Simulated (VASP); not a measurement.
Write the native input for VASP 6.6.1 that does the following.

| Property | Result |
| --- | --- |
| Task | single point |
| Functional | PBE |
| Potentials or basis | VASP PAW PBE potentials, release 64 (P) |
| Cutoff | 520 eV |
| k mesh | 11 × 6 × 1 |
| Occupations | gaussian, width 0.05 eV |
| Spin | no spin polarisation |
| Dipole correction | yes |
| Further INCAR settings | ALGO = Normal; EDIFF = 1e-07; NBANDS = 48; ISYM = 0 |

The structure of P lies in POSCAR:

```
P
1.0
    3.3104324272      0.0000000000      0.0000000000
   -1.6552162136      5.6427175612      0.0000000000
    0.0000000000      0.0000000000     30.1657179088
P
14
Direct
    0.5940707834      0.1881415669      0.2486266040
    0.0940707834      0.1881415669      0.2980999607
    0.9059292166      0.8118584331      0.3241721765
    0.4059292166      0.8118584331      0.3736455332
    0.5940707834      0.1881415669      0.3997177491
    0.0940707834      0.1881415669      0.4491911058
    0.9059292166      0.8118584331      0.4752633217
    0.4059292166      0.8118584331      0.5247366783
    0.5940707834      0.1881415669      0.5508088942
    0.0940707834      0.1881415669      0.6002822509
    0.9059292166      0.8118584331      0.6263544668
    0.4059292166      0.8118584331      0.6758278235
    0.5940707834      0.1881415669      0.7019000393
    0.0940707834      0.1881415669      0.7513733960
```

One way to write it, as run:

INCAR

```
PREC = Accurate
ENCUT = 520
EDIFF = 1E-7
ISMEAR = 0
SIGMA = 0.05
LREAL = False
LASPH = True
NELM = 100
ALGO = Normal
ISIF = 2
LWAVE = False
LCHARG = False
LDIPOL = True
IDIPOL = 3
DIPOL = 0.5 0.5 0.500
GGA = PE
ISYM = 0
NBANDS = 48
```

KPOINTS

```
Automatic mesh
0
Gamma
  11 6 1
```

Potentials or basis: VASP PAW PBE potentials, release 64 (P).

The run is started by

```bash
$ cat potpaw_PBE.64/P/POTCAR > POTCAR
$ mpirun -np 1 vasp_std > vasp.out
```

It gave:

| Quantity | Value |
| --- | --- |
| Largest force | 1.389 eV/Å |
| Band gap on the k mesh | zero (bands 35 and 36 overlap by 0.40 eV) |

Wall time 79 min on 1 thread of Intel Xeon 8259CL, on a shared host, peak memory 1 GiB.
